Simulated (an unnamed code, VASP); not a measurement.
Si12CO: VASP beside the unnamed code

```xyz
14
Lattice="7.7351 0.0000 0.0000 0.0000 5.4695 0.0000 0.0000 0.0000 21.7238" Properties=species:S:1:pos:R:3 pbc="T T T"
Si    1.9338    0.0000    4.0000
Si    5.8013    0.0000    4.0000
Si    0.0000    1.3674    4.0000
Si    3.8675    1.3674    4.0000
Si    0.0000    2.7481    5.8880
Si    3.8675    2.7481    5.8880
Si    1.9338    4.0888    5.8880
Si    5.8013    4.0888    5.8880
Si    1.9338    0.0539    7.7238
Si    5.8013    0.0539    7.7238
Si    0.0000    1.3134    7.7238
Si    3.8675    1.3134    7.7238
C     0.0000    0.0539    9.1738
O     1.0004   -0.0382    9.7538
```

Alike in both runs: task single point; functional PBE; k mesh 4 × 5 × 1; occupations gaussian, width 0.05 eV; no spin polarisation.

|  | VASP | unnamed code |
| --- | --- | --- |
| version | VASP 6.6.1 | unnamed code |
| potentials or method | VASP PAW PBE potentials, release 64 (Si, C, O) | scalar-relativistic, plane waves, PAW |
| plane-wave cutoff (eV) | 520 | 420 |
| valence electrons in the cell | 58 | 58 |

The unnamed code gave:

- gap on the k mesh at the Fermi level (eV): none
- rms of the force components (eV/Å): 1.114

Task: What did VASP give for the same quantities?

Result: gap on the k mesh at the Fermi level (eV): none; rms of the force components (eV/Å): 1.265.

Atom by atom the forces differ by 0.177 eV/Å (rms over components). A gap of «none» marks a metal or a gap that the smearing closes.

Noted on VASP's run: the standard files for N, O and F lose accuracy on very short bonds.

How long it took:

|  | VASP | unnamed code |
| --- | --- | --- |
| wall time | not given | 22 s |
| run on | 1 core | 1 thread |
| processor | virtual AMD Turin | AMD EPYC 9R45 (Zen 5) |
| launch command | `mpirun -np 1 vasp_std > vasp.out` | `dft run input.yaml --threads 1 --pin off --max-ram 3072MiB --backend cpu --events-out ev --progress --plain --runs-dir out` |

Each run was timed once on a shared host, so it is rough. A time includes anything else that the run computed. The unnamed code was a development build. These times show the scale of the cost.
